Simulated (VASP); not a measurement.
# Li (I4/mmm) in VASP: single point with PBEsol

Aim: the single point of Li with PBEsol.

All numbers are computed with VASP 6.6.1; they aren't measurements. Logs are shortened: lines on timing, memory, paths and dates and some standing lists are left out, and cuts for length are marked.

## 1. The cell of the first run

It takes space group I4/mmm (No. 139, tetragonal). Conventional cell: a = 3.921 Å, b = 3.921 Å, c = 3.643 Å, α = 90.00°, β = 90.00°, γ = 90.00°. Within 4.4 Å of Li (site symmetry 4/mmm) lie 14 Li at 3.32 to 3.92 Å.

## 2. Single point, PBEsol

The input, INCAR:

```
PREC = Accurate
ENCUT = 520
EDIFF = 1E-7
ISMEAR = 0
SIGMA = 0.1
LREAL = F
LASPH = T
NELM = 80
ALGO = Normal
ISIF = 2
LWAVE = F
LCHARG = T
GGA = PS
LELF = T
LVHAR = T
NBANDS = 8
```

The input, KPOINTS:

```
regular mesh
0
Gamma
  6 6 6
```

The input, POSCAR:

```
Li
1.0
   -1.9605776993      1.9605776993      1.8214099822
    1.9605776993     -1.9605776993      1.8214099822
    1.9605776993      1.9605776993     -1.8214099822
Li
1
Direct
    0.0000000000      0.0000000000      0.0000000000
```

Potentials or basis: VASP PAW PBE potentials, release 64 (Li_sv).

Launch:

```console
cat potpaw_PBE.64/Li_sv/POTCAR > POTCAR
mpirun -np 1 vasp_std > vasp.out
```

OUTCAR:

```text
PREC = Accurate
   ENCUT = 520
   EDIFF = 1E-7
   ISMEAR = 0
   LREAL = F
   LASPH = T
   NELM = 80
   ISIF = 2
   GGA = PS

 ion  position               nearest neighbor table
   1  0.000  0.000  0.000-

  LATTYP: Found a body centered tetragonal cell.
 ALAT       =     3.9211553986
 C/A-ratio  =     0.9290169846

  Lattice vectors:

 A1 = (  -1.9605776993,   1.9605776993,   1.8214099822)
 A2 = (   1.9605776993,  -1.9605776993,   1.8214099822)
 A3 = (   1.9605776993,   1.9605776993,  -1.8214099822)

Analysis of symmetry for initial positions (statically):
=====================================================================
 Subroutine PRICEL returns:
 Original cell was already a primitive cell.

 Routine SETGRP: Setting up the symmetry group for a
 body centered tetragonal supercell.

 Subroutine GETGRP returns: Found 16 space group operations
 (whereof 16 operations were pure point group operations)
 out of a pool of 16 trial point group operations.

The static configuration has the point symmetry D_4h.

Analysis of symmetry for dynamics (positions and initial velocities):
=====================================================================
 Subroutine PRICEL returns:
 Original cell was already a primitive cell.

 Routine SETGRP: Setting up the symmetry group for a
 body centered tetragonal supercell.

 Subroutine GETGRP returns: Found 16 space group operations
 (whereof 16 operations were pure point group operations)
 out of a pool of 16 trial point group operations.

The dynamic configuration has the point symmetry D_4h.

 Subroutine INISYM returns: Found 16 space group operations
 (whereof 16 operations are pure point group operations),
 and found     1 'primitive' translations

----------------------------------------------------------------------------------------

                                     Primitive cell

  volume of cell :      28.0050

  direct lattice vectors                    reciprocal lattice vectors
    -1.960577699  1.960577699  1.821409982     0.000000000  0.255026873  0.274512606
     1.960577699 -1.960577699  1.821409982     0.255026873  0.000000000  0.274512606
     1.960577699  1.960577699 -1.821409982     0.255026873  0.255026873  0.000000000

  length of vectors
     3.317418296  3.317418296  3.317418296     0.374694378  0.374694378  0.360662463

  position of ions in fractional coordinates (direct lattice)
     0.000000000  0.000000000  0.000000000

  ion indices of the primitive-cell ions
   primitive index   ion index
                 1           1

----------------------------------------------------------------------------------------

 KPOINTS: regular mesh

Automatic generation of k-mesh.
 Grid dimensions read from file:
 generate k-points for:    6    6    6

 Generating k-lattice:

  Cartesian coordinates                     Fractional coordinates (reciprocal lattice)
     0.000000000  0.042504479  0.045752101     0.166666667  0.000000000 -0.000000000
     0.042504479  0.000000000  0.045752101     0.000000000  0.166666667 -0.000000000
     0.042504479  0.042504479  0.000000000     0.000000000  0.000000000  0.166666667

  Length of vectors
     0.062449063  0.062449063  0.060110410

  Shift w.r.t. Gamma in fractional coordinates (k-lattice)
     0.000000000  0.000000000  0.000000000

 Subroutine IBZKPT returns following result:
 ===========================================

 Found     30 irreducible k-points:

 Following reciprocal coordinates:
            Coordinates               Weight
  0.000000  0.000000  0.000000      1.000000
  0.166667  0.000000  0.000000      8.000000
  0.333333 -0.000000  0.000000      8.000000
  0.500000 -0.000000  0.000000      4.000000
  0.166667  0.166667  0.000000      8.000000
  0.333333  0.166667  0.000000     16.000000
[... 16 lines left out ...]
 -0.333333 -0.333333  0.166667      8.000000
 -0.166667 -0.333333  0.166667      8.000000
 [... further k-points ...]
   k-points           NKPTS =     30   k-points in BZ     NKDIM =     30   number of bands    NBANDS=      8
   number of dos      NEDOS =    301   number of ions     NIONS =      1
   total plane-waves  NPLWV =  21952
   dimension x,y,z NGX =    28 NGY =   28 NGZ =   28
   dimension x,y,z NGXF=    56 NGYF=   56 NGZF=   56
   ions per type =               1
   NGX,Y,Z   is equivalent  to a cutoff of  14.03, 14.03, 14.03 a.u.
   NGXF,Y,Z  is equivalent  to a cutoff of  28.06, 28.06, 28.06 a.u.
 SYSTEM =  unknown system
   PREC   = accura    normal or accurate (medium, high low for compatibility)
   ISTART =      0    job   : 0-new  1-cont  2-samecut
   ICHARG =      2    charge: 1-file 2-atom 10-const
   ISPIN  =      1    spin polarized calculation?
   LNONCOLLINEAR =      F non collinear calculations
   LSORBIT =      F    spin-orbit coupling
   LASPH  =      T    aspherical Exc in radial PAW
   ENCUT  =  520.0 eV  38.22 Ry    6.18 a.u.   6.17  6.17  6.17*2*pi/ulx,y,z
   NELM   =     80;   NELMIN=  2; NELMDL= -5     # of ELM steps
   EDIFF  = 0.1E-06   stopping-criterion for ELM
   LREAL  =      F    real-space projection
   EDIFFG = 0.1E-05   stopping-criterion for IOM
   NSW    =      0    number of steps for IOM
   IBRION =     -1    ionic relax: 0-MD 1-quasi-New 2-CG
   NFREE  =      0    steps in history (QN), initial steepest desc. (CG)
   ISIF   =      2    stress and relaxation
   ISYM   =      2    0-nonsym 1-usesym 2-fastsym
   POTIM  = 0.5000    time-step for ionic-motion
   TEBEG  =    0.0;   TEEND  =   0.0 temperature during run
   PSTRESS=    0.0 pullay stress
   NELECT =       3.0000    total number of electrons
   NUPDOWN=      -1.0000    fix difference up-down
   EMIN   =  10.00;   EMAX   =-10.00  energy-range for DOS
   EFERMI =   0.00;   METHOD = LEGACY
   ISMEAR =     0;   SIGMA  =   0.10  broadening in eV -4-tet -1-fermi 0-gaus
   EFERMI_NEDOS =   21; number of points for ismear=-14 and -15
   IALGO  =     38    algorithm
   IMIX   =      4    mixing-type and parameters
     AMIX     =   0.40;   BMIX     =  1.00
     AMIX_MAG =   1.60;   BMIX_MAG =  1.00
  volume/ion in A,a.u.               =      28.01       188.99
  Fermi-wavevector in a.u.,A,eV,Ry     =   0.777505  1.469272  8.224917  0.604514
  Thomas-Fermi vector in A             =   1.880206
   LORBIT       =      0    0 simple, 1 ext, 2 COOP (PROOUT), +10 PAW based schemes
   GGA     = PS    functional components
   LHFCALC =     F    Hartree Fock is set to
   AEXX    =    0.0000 exact exchange contribution
   IVDW    =     0    specifies the selected vdW correction
   LEPSILON=     F    determine dielectric tensor
   LRPA    =     F    only Hartree local field effects (RPA)
 non-spin polarized calculation
 Gauss-broadening in eV      SIGMA  =   0.10
  energy-cutoff  :      520.00
  volume of cell :       28.01
 maximum number of plane-waves:       783
 NGX is ok and might be reduce to    28
   NGX = 13   NGY = 13   NGZ = 13

 number of electron       3.0000000 magnetization

 Free energy of the ion-electron system (eV)
  ---------------------------------------------------
  ext. energy  EPLUGINS =         0.00000000
  ---------------------------------------------------
  free energy    TOTEN  =        -1.86647356 eV

  energy without entropy =       -1.86033276  energy(sigma->0) =       -1.86340316

 E-fermi :  -0.1475     XC(G=0):  -6.2764

 val. band max:       -0.2412666635   @ k =   0.5000   0.3333   0.0000
 cond. band min:      -0.1278646333   @ k =   0.5000   0.1667   0.0000
 fundamental gap:      0.1134020302
 Fermi energy:        -0.1475353588

 k-point     1 :       0.0000    0.0000    0.0000
  band No.  band energies     occupation
      1     -46.6588      2.00000
      2      -3.2683      2.00000
      3      11.2840      0.00000
      4      11.2840      0.00000
      5      11.7303      0.00000
      6      14.6344      0.00000
      7      15.8021      0.00000
      8      16.1079      0.00000

 k-point     2 :       0.1667    0.0000    0.0000
  band No.  band energies     occupation
      1     -46.6574      2.00000
      2      -2.7953      2.00000
      3       9.2494      0.00000
      4       9.8749      0.00000
      5      10.6395      0.00000
      6      13.0169      0.00000
      7      13.3706      0.00000
      8      15.7032      0.00000

 k-point     3 :       0.3333   -0.0000    0.0000
  band No.  band energies     occupation
      1     -46.6547      2.00000
      2      -1.3921      2.00000
      3       5.0140      0.00000
      4       8.4214      0.00000
      5       9.4878      0.00000
      6      11.2313      0.00000
      7      13.0058      0.00000
      8      16.7867      0.00000

 k-point     4 :       0.5000   -0.0000    0.0000
  band No.  band energies     occupation
      1     -46.6533      2.00000
      2       0.2548      0.00000
      3       2.3318      0.00000
      4       7.9107      0.00000
      5       9.0346      0.00000
      6      10.6261      0.00000
      7      13.0632      0.00000
      8      17.9788      0.00000

 k-point     5 :       0.1667    0.1667    0.0000
  band No.  band energies     occupation
      1     -46.6554      2.00000
      2      -1.8171      2.00000
      3       6.9060      0.00000
      4       7.4511      0.00000
      5       8.9866      0.00000
      6      13.2026      0.00000
      7      13.4594      0.00000
      8      15.5722      0.00000
[... 177 lines left out ...]
 k-point    22 :      -0.1667    0.5000    0.1667
  band No.  band energies     occupation
      1     -46.6525      2.00000
      2       0.7994      0.00000
      3       2.6395      0.00000
      4       6.1029      0.00000
      5       8.6401      0.00000
      6      12.1685      0.00000
      7      13.5743      0.00000
      8      14.9538      0.00000

 k-point    23 :      -0.3333   -0.3333    0.1667
  band No.  band energies     occupation
      1     -46.6520      2.00000
      2       1.1415      0.00000
      3       3.2885      0.00000
      4       4.6785      0.00000
      5       9.5988      0.00000
      6      10.0458      0.00000
      7      13.8471      0.00000
      8      15.7345      0.00000

 k-point    24 :      -0.1667   -0.3333    0.1667
  band No.  band energies     occupation
      1     -46.6535      2.00000
      2      -0.7688      2.00000
      3       5.0474      0.00000
      4       6.8048      0.00000
      5       9.1145      0.00000
      6      10.6768      0.00000
      7      13.8050      0.00000
      8      15.6760      0.00000

 [... further k-points ...]
[... 5 lines left out ...]
  --------------------------------------------------------------------------------------
  -------------------------------------------------------------------------------------
  Total       -0.4134460     -0.4134460     -0.5415067      0.0000000     -0.0000000      0.0000000
  in kB      -23.6534013    -23.6534013    -30.9797976      0.0000000     -0.0000000      0.0000000
  external PRESSURE =     -26.0955334 kB  Pullay stress =       0.0000000 kB

 VOLUME and BASIS-vectors are now :
 -----------------------------------------------------------------------------
  energy-cutoff  :      520.00
  volume of cell :       28.01
      direct lattice vectors                 reciprocal lattice vectors
    -1.960577699  1.960577699  1.821409982     0.000000000  0.255026873  0.274512606
     1.960577699 -1.960577699  1.821409982     0.255026873  0.000000000  0.274512606
     1.960577699  1.960577699 -1.821409982     0.255026873  0.255026873  0.000000000

 POSITION                                       TOTAL-FORCE (eV/Angst)
 -----------------------------------------------------------------------------------
      0.00000      0.00000      0.00000        -0.000000     -0.000000      0.000000
 -----------------------------------------------------------------------------------
    total drift:                               -0.000000     -0.000000     -0.000000

  FREE ENERGIE OF THE ION-ELECTRON SYSTEM (eV)
  ---------------------------------------------------
  free  energy   TOTEN  =        -1.8664735616 eV

  energy  without entropy=       -1.8603327568  energy(sigma->0) =       -1.86340316
```

It took 3.8 s on 1 thread of Intel Xeon 6975P-C (Granite Rapids), shared host; peak memory 0.14 GiB.

What came out:

- Free energy: -1.8665 eV
- Band gap on the k mesh: zero (an odd number of electrons rules out a gap without spin polarisation)

Levels at points of the mesh, in eV from the Fermi level:
```csv
k point,band 1,band 2,band 3,band 4,band 5
"(0.00, 0.00, 0.00)",-46.51,-3.12,11.43,11.43,11.88
"(0.50, 0.00, 0.00)",-46.51,0.40,2.48,8.06,9.18
"(0.50, 0.50, 0.00)",-46.51,0.13,2.07,8.87,10.28
"(0.50, 0.50, 0.50)",-46.50,4.06,4.06,5.39,6.06
```

Caveat: the k points lie up to 0.39 Å⁻¹ apart, too coarse for converged energies and pressures of a metal; the cutoff is under 1.25 times the usual one of these potentials, so pressure, stress and relaxed cells hold a basis-set (Pulay) error; the PAW data sets were made with another functional, which shifts forces and pressure a little.
